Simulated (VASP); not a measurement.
Here is a VASP 6.6.1 calculation.

The input INCAR:

```
SYSTEM = BaBCl3
  PREC = Accurate
  ENCUT = 600
  EDIFF = 1E-6
  ISMEAR = 0
  SIGMA = 0.02
  LREAL = .FALSE.
  LASPH = .TRUE.
  NELM = 80
  ALGO = Normal
  ISIF = 3
  LWAVE = .FALSE.
  LCHARG = .FALSE.
  GGA = PE
  IBRION = 2
  NSW = 100
  EDIFFG = -0.01
```

KPOINTS

```
regular mesh
0
G
  8 8 4
  0 0 0
```

File POSCAR:

```
BaBCl3
1.0
    4.1560216906      0.0000000000      0.0000000000
    0.0000000000      4.1560216906      0.0000000000
    0.0000000000      0.0000000000     11.0609388172
Ba B Cl
1 1 3
Direct
    0.0000000000      0.0000000000      0.0000000000
    0.0000000000      0.0000000000      0.5000000000
    0.0000000000      0.5000000000      0.1767392122
    0.5000000000      0.0000000000      0.8232607878
    0.5000000000      0.5000000000      0.5000000000
```

Potentials or basis: VASP PAW PBE potentials, release 64 (Ba_sv, B, Cl).

Command:

```bash
$ cat potpaw_PBE.64/Ba_sv/POTCAR potpaw_PBE.64/B/POTCAR potpaw_PBE.64/Cl/POTCAR > POTCAR
$ mpirun -np 1 vasp_std > vasp.out
```

(1) What does it give for the band gap on the k mesh?

(2) Estimate the space group after relaxing (to 0.1 Å).

(3) Estimate the relaxed cell.

Results:

(1) 1.85 eV.

(2) P-4m2 (No. 115).

(3) a = 4.172 Å, b = 4.172 Å, c = 11.767 Å, α = 90.00°, β = 90.00°, γ = 90.00°.

Caveat: spin-orbit coupling is left out, which moves the levels of the heavy elements.

The PBE cell relaxation behind this (5 atoms in its input) took 13 min of wall time on one MPI rank of Intel Xeon 6975P-C (Granite Rapids). The host was shared, so the time is rough.
